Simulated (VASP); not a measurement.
# SiF3: single point with PBE

The system is SiF3.

```
Si F
1.0
     3.83534    0.00000    0.00000
     0.00000    3.83534    0.00000
     0.00000    0.00000    3.83534
Si F
1 3
Cartesian
  0.0000 0.0000 0.0000
  1.9177 0.0000 0.0000
  0.0000 1.9177 0.0000
  0.0000 0.0000 1.9177
```

```
Program                : VASP 6.6.1
Task                   : single point
Functional             : PBE
Potentials or basis    : VASP PAW PBE potentials, release 64 (Si, F)
Cutoff                 : 600 eV
k mesh                 : 4 × 4 × 4
Occupations            : gaussian, width 0.1 eV
Spin                   : no spin polarisation
Dipole correction      : no
Further INCAR settings : ALGO = Normal; EDIFF = 1e-06; NBANDS = 20
```

The pressure is -0.4 GPa and the band gap on the k mesh is zero (an odd number of electrons rules out a gap without spin polarisation).

Levels at points of the mesh, in eV from the Fermi level:
| k point | band 8 | band 9 | band 10 | band 11 | band 12 | band 13 | band 14 | band 15 | band 16 | band 17 |
| --- | --- | --- | --- | --- | --- | --- | --- | --- | --- | --- |
| (0.00, 0.00, 0.00) | -6.56 | -6.56 | -6.51 | -6.51 | -6.51 | -3.85 | 4.11 | 8.33 | 8.33 | 8.33 |
| (0.50, 0.00, 0.00) | -6.96 | -6.96 | -6.66 | -6.52 | -6.52 | -0.76 | 4.05 | 7.39 | 7.76 | 7.76 |
| (0.50, 0.50, 0.00) | -7.14 | -7.14 | -6.94 | -6.94 | -5.84 | 1.54 | 3.82 | 3.82 | 6.75 | 7.12 |
| (0.50, 0.50, 0.50) | -8.17 | -8.17 | -5.83 | -5.83 | -5.83 | 3.14 | 3.14 | 3.14 | 3.72 | 6.77 |

It took 6.8 s on 1 thread of Intel Xeon 8481C (shared host), peak memory 0.17 GiB.

Caveat: the k points lie up to 0.41 Å⁻¹ apart, too coarse for converged energies and pressures of a metal; an odd number of electrons without spin polarisation forces a metal; a magnetic or distorted state may lie lower.
